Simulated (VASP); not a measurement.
# Co (P6_3/mmc) in VASP: a series of runs

Co is run at these levels: PBE; tasks: single point.

Program: VASP 6.6.1. These are calculated values, not measurements. Logs are shortened: lines on timing, memory, paths and dates and some standing lists are left out, and cuts for length are marked.

**1. The cell of the first run**

The structure is hexagonal, space group P6_3/mmc (No. 194). Conventional cell: a = 2.507 Å, b = 2.507 Å, c = 4.070 Å, α = 90.00°, β = 90.00°, γ = 120.00°. Co (site symmetry -6m2) has 12 Co at 2.50 to 2.51 Å within 3.3 Å.

**2. Single point, PBE**

INCAR

```
PREC = Accurate
ENCUT = 520
EDIFF = 1E-6
ISMEAR = -1
SIGMA = 0.08
LREAL = False
LASPH = True
NELM = 60
ALGO = Normal
ISIF = 2
LWAVE = False
LCHARG = False
GGA = PE
NBANDS = 26
```

KPOINTS

```
regular mesh
0
Gamma
  14 14 4
```

POSCAR

```
Co
1.0
    2.5074000000      0.0000000000      0.0000000000
    1.2537000000      2.1714720974      0.0000000000
    0.0000000000      0.0000000000      8.1398000000
Co
4
Direct
    0.6666666666      0.6666666667      0.1250000000
    0.6666666666      0.6666666667      0.6250000000
    0.3333333334      0.3333333333      0.3750000000
    0.3333333334      0.3333333333      0.8750000000
```

Potentials or basis: VASP PAW PBE potentials, release 64 (Co).

The run is started by

```bash
$ cat potpaw_PBE.64/Co/POTCAR > POTCAR
$ mpirun -np 1 vasp_std > vasp.out
```

OUTCAR:

```text
PREC = Accurate
   ENCUT = 520
   EDIFF = 1E-6
   ISMEAR = -1
   LREAL = False
   LASPH = True
   NELM = 60
   ISIF = 2
   GGA = PE

 ion  position               nearest neighbor table
   1  0.667  0.667  0.125-   3 2.50   4 2.50   3 2.50   4 2.50   3 2.50   4 2.50
   2  0.667  0.667  0.625-   3 2.50   4 2.50   3 2.50   4 2.50   3 2.50   4 2.50
   3  0.333  0.333  0.375-   1 2.50   2 2.50   1 2.50   2 2.50   1 2.50   2 2.50
   4  0.333  0.333  0.875-   1 2.50   2 2.50   1 2.50   2 2.50   1 2.50   2 2.50

  LATTYP: Found a hexagonal cell.
 ALAT       =     2.5074000000
 C/A-ratio  =     3.2463109197

  Lattice vectors:

 A1 = (  -1.2537000000,  -2.1714720974,   0.0000000000)
 A2 = (   2.5074000000,   0.0000000000,   0.0000000000)
 A3 = (   0.0000000000,   0.0000000000,   8.1398000000)

Analysis of symmetry for initial positions (statically):
=====================================================================
 Subroutine PRICEL returns following result:

  LATTYP: Found a hexagonal cell.
 ALAT       =     2.5074000000
 C/A-ratio  =     1.6231554599

  Lattice vectors:

 A1 = (  -1.2537000000,  -2.1714720974,   0.0000000000)
 A2 = (   2.5074000000,   0.0000000000,   0.0000000000)
 A3 = (   0.0000000000,   0.0000000000,   4.0699000000)

   2 primitive cells build up your supercell.

 Routine SETGRP: Setting up the symmetry group for a
 hexagonal supercell.

 Subroutine GETGRP returns: Found 24 space group operations
 (whereof 12 operations were pure point group operations)
 out of a pool of 24 trial point group operations.

The static configuration has the point symmetry D_3d.
 The point group associated with its full space group is D_6h.

Analysis of symmetry for dynamics (positions and initial velocities):
=====================================================================
 Subroutine PRICEL returns following result:

  LATTYP: Found a hexagonal cell.
 ALAT       =     2.5074000000
 C/A-ratio  =     1.6231554599

  Lattice vectors:

 A1 = (  -1.2537000000,  -2.1714720974,   0.0000000000)
 A2 = (   2.5074000000,   0.0000000000,   0.0000000000)
 A3 = (   0.0000000000,   0.0000000000,   4.0699000000)

   2 primitive cells build up your supercell.

 Routine SETGRP: Setting up the symmetry group for a
 hexagonal supercell.
[... 99 lines left out ...]
   ICHARG =      2    charge: 1-file 2-atom 10-const
   ISPIN  =      1    spin polarized calculation?
   LNONCOLLINEAR =      F non collinear calculations
   LSORBIT =      F    spin-orbit coupling
   LASPH  =      T    aspherical Exc in radial PAW
   ENCUT  =  520.0 eV  38.22 Ry    6.18 a.u.   4.66  4.66 15.13*2*pi/ulx,y,z
   NELM   =     60;   NELMIN=  2; NELMDL= -5     # of ELM steps
   EDIFF  = 0.1E-05   stopping-criterion for ELM
   LREAL  =      F    real-space projection
   EDIFFG = 0.1E-04   stopping-criterion for IOM
   NSW    =      0    number of steps for IOM
   IBRION =     -1    ionic relax: 0-MD 1-quasi-New 2-CG
   NFREE  =      0    steps in history (QN), initial steepest desc. (CG)
   ISIF   =      2    stress and relaxation
   ISYM   =      2    0-nonsym 1-usesym 2-fastsym
   POTIM  = 0.5000    time-step for ionic-motion
   TEBEG  =    0.0;   TEEND  =   0.0 temperature during run
   PSTRESS=    0.0 pullay stress
   NELECT =      36.0000    total number of electrons
   NUPDOWN=      -1.0000    fix difference up-down
   EMIN   =  10.00;   EMAX   =-10.00  energy-range for DOS
   EFERMI =   0.00;   METHOD = LEGACY
   ISMEAR =    -1;   SIGMA  =   0.08  broadening in eV -4-tet -1-fermi 0-gaus
   EFERMI_NEDOS =   21; number of points for ismear=-14 and -15
   IALGO  =     38    algorithm
   IMIX   =      4    mixing-type and parameters
     AMIX     =   0.40;   BMIX     =  1.00
     AMIX_MAG =   1.60;   BMIX_MAG =  1.00
  volume/ion in A,a.u.               =      11.08        74.77
  Fermi-wavevector in a.u.,A,eV,Ry     =   1.527490  2.886538 31.745475  2.333227
  Thomas-Fermi vector in A             =   2.635379
   LORBIT       =      0    0 simple, 1 ext, 2 COOP (PROOUT), +10 PAW based schemes
   GGA     = PE    functional components
   LHFCALC =     F    Hartree Fock is set to
   AEXX    =    0.0000 exact exchange contribution
   IVDW    =     0    specifies the selected vdW correction
   LEPSILON=     F    determine dielectric tensor
   LRPA    =     F    only Hartree local field effects (RPA)
 non-spin polarized calculation
  energy-cutoff  :      520.00
  volume of cell :       44.32
 maximum number of plane-waves:      1212
   NGX =  9   NGY =  9   NGZ = 31

 number of electron      35.9999994 magnetization

 Free energy of the ion-electron system (eV)
  ---------------------------------------------------
  ext. energy  EPLUGINS =         0.00000000
  ---------------------------------------------------
  free energy    TOTEN  =       -27.24016427 eV

  energy without entropy =      -26.97810389  energy(sigma->0) =      -27.10913408

 E-fermi :   9.8413     XC(G=0): -13.2971

 val. band max:        9.8358816242   @ k =  -0.3571   0.2857   0.5000
 cond. band min:       9.8433117794   @ k =   0.1429   0.0000   0.0000
 fundamental gap:      0.0074301552
 Fermi energy:         9.8412669804

 k-point     1 :       0.0000    0.0000    0.0000
  band No.  band energies     occupation
      1       1.1626      2.00000
      2       3.4024      2.00000
      3       3.4024      2.00000
      4       5.3626      2.00000
      5       7.6967      2.00000
      6       7.6967      2.00000
[... 685 lines left out ...]
     25      16.5834      0.00000
     26      17.6525      0.00000

 [... further k-points ...]

------------------------ aborting loop because EDIFF is reached ----------------------------------------

  FORCE on cell =-STRESS in cart. coord.  units (eV):
  Direction    XX          YY          ZZ          XY          YZ          ZX
  --------------------------------------------------------------------------------------
  -------------------------------------------------------------------------------------
  Total       -3.9377294     -3.9377294     -4.4976201      0.0000000     -0.0000000      0.0000000
  in kB     -142.3524173   -142.3524173   -162.5929637      0.0000000     -0.0000000      0.0000000
  external PRESSURE =    -149.0992661 kB  Pullay stress =       0.0000000 kB

 VOLUME and BASIS-vectors are now :
 -----------------------------------------------------------------------------
  energy-cutoff  :      520.00
  volume of cell :       44.32
      direct lattice vectors                 reciprocal lattice vectors
     2.507400000  0.000000000  0.000000000     0.398819494 -0.230258542  0.000000000
     1.253700000  2.171472097  0.000000000     0.000000000  0.460517085  0.000000000
     0.000000000  0.000000000  8.139800000     0.000000000  0.000000000  0.122853141

 POSITION                                       TOTAL-FORCE (eV/Angst)
 -----------------------------------------------------------------------------------
      2.50740      1.44765      1.01747         0.000000      0.000000     -0.000000
      2.50740      1.44765      5.08737         0.000000     -0.000000      0.000000
      1.25370      0.72382      3.05242        -0.000000      0.000000      0.000000
      1.25370      0.72382      7.12232        -0.000000     -0.000000      0.000000
 -----------------------------------------------------------------------------------
    total drift:                               -0.000000      0.000000     -0.000000

  FREE ENERGIE OF THE ION-ELECTRON SYSTEM (eV)
  ---------------------------------------------------
  free  energy   TOTEN  =       -27.2401642704 eV

  energy  without entropy=      -26.9781038905  energy(sigma->0) =      -27.10913408
```

OSZICAR:

```text
N       E                     dE             d eps       ncg     rms          rms(c)
DAV:   1     0.231839469401E+03    0.23184E+03   -0.16175E+04  3744   0.188E+03
DAV:   2    -0.196625375437E+02   -0.25150E+03   -0.23962E+03  3756   0.341E+02
DAV:   3    -0.322923200028E+02   -0.12630E+02   -0.11764E+02  3876   0.106E+02
DAV:   4    -0.324741937322E+02   -0.18187E+00   -0.18143E+00  4064   0.129E+01
DAV:   5    -0.324818178109E+02   -0.76241E-02   -0.76237E-02  5280   0.195E+00    0.198E+01
DAV:   6    -0.283535270880E+02    0.41283E+01   -0.42222E+01  3896   0.920E+01    0.854E+00
DAV:   7    -0.273126332237E+02    0.10409E+01   -0.61745E+00  3970   0.358E+01    0.223E+00
DAV:   8    -0.272532611093E+02    0.59372E-01   -0.68558E-02  4912   0.315E+00    0.794E-01
DAV:   9    -0.272405077564E+02    0.12753E-01   -0.54247E-03  5278   0.684E-01    0.919E-02
DAV:  10    -0.272401635688E+02    0.34419E-03   -0.37912E-04  3844   0.206E-01    0.663E-02
DAV:  11    -0.272401658046E+02   -0.22358E-05   -0.42578E-05  5304   0.761E-02    0.912E-03
DAV:  12    -0.272401639381E+02    0.18665E-05   -0.59412E-06  3650   0.323E-02    0.466E-03
DAV:  13    -0.272401642704E+02   -0.33228E-06   -0.20291E-07  1962   0.406E-03
   1 F= -.27240164E+02 E0= -.27109134E+02  d E =-.262060E+00
```

Run time: 34 s. Hardware: 1 thread of Intel Xeon 6975P-C (Granite Rapids), shared host; peak memory 0.2 GiB.

Results:

```
Free energy            : -27.2402 eV
Pressure               : -14.9 GPa
Band gap on the k mesh : zero (bands 18 and 19 overlap by 1.04 eV)
```

Caveat: the cell stands under tension; the run has no spin polarisation. Spin polarisation is off, so any magnetic state and its effect on volume and gap are missing.

**3. Single point, PBE, collinear spin, ferromagnetic start**

INCAR

```
ALGO = Normal
EDIFF = 1E-7
ENCUT = 520
GGA = PE
ISIF = 2
ISMEAR = -1
ISPIN = 2
LASPH = True
LCHARG = True
LELF = True
LMAXMIX = 4
LORBIT = 11
LREAL = False
LVHAR = True
LWAVE = False
MAGMOM = 2 2 2 2
NBANDS = 30
NELM = 150
PREC = Accurate
SIGMA = 0.08
```

KPOINTS

```
k-points
0
Gamma
  14 14 4
```

POSCAR is that of step 2.

Potentials or basis: VASP PAW PBE potentials, release 64 (Co).

The run is started by

```bash
$ cat potpaw_PBE.64/Co/POTCAR > POTCAR
$ mpirun -np 1 vasp_std > vasp.out
```

Run time: 1.7 min. Hardware: 1 thread of Intel Xeon 6975P-C (Granite Rapids), shared host; peak memory 0.26 GiB.

The run converged. Its results:

```
Free energy                                           : -28.1558 eV
Pressure                                              : -4.7 GPa
Net moment                                            : 6.44 μB per cell
Site moments                                          : Co +1.63 μB
Valence electrons inside the program's atomic spheres : Co 8.23
```

Stress tensor (GPa, compression positive):
```
-4.30  0.00  0.00
 0.00 -4.30  0.00
 0.00  0.00 -5.45
```

Levels at points of the mesh, in eV from the Fermi level:
Spin up:
| k point | band 19 | band 20 | band 21 | band 22 | band 23 | band 24 |
| --- | --- | --- | --- | --- | --- | --- |
| (0.00, 0.00, 0.00) | -1.17 | -1.17 | -1.17 | -0.87 | -0.87 | -0.10 |
| (0.50, 0.00, 0.00) | -0.64 | -0.58 | 1.25 | 1.57 | 1.57 | 3.22 |
| (0.00, 0.00, 0.50) | -1.62 | -1.62 | -0.91 | -0.91 | -0.91 | -0.91 |
| (0.50, 0.00, 0.50) | -0.60 | -0.60 | 0.90 | 0.90 | 2.84 | 2.84 |
Spin down:
| k point | band 11 | band 12 | band 13 | band 14 | band 15 | band 16 | band 17 | band 18 |
| --- | --- | --- | --- | --- | --- | --- | --- | --- |
| (0.00, 0.00, 0.00) | -0.97 | -0.92 | -0.92 | -0.57 | -0.57 | -0.18 | -0.14 | -0.14 |
| (0.50, 0.00, 0.00) | -0.61 | -0.04 | -0.04 | 0.25 | 0.25 | 1.15 | 1.25 | 1.25 |
| (0.00, 0.00, 0.50) | -1.02 | -1.02 | -0.73 | -0.73 | -0.73 | -0.73 | 0.19 | 0.19 |
| (0.50, 0.00, 0.50) | -0.64 | -0.64 | 0.28 | 0.28 | 0.82 | 0.82 | 1.21 | 1.21 |

Caveat: the cell stands under tension.

(Continued in part 2 of 2.)
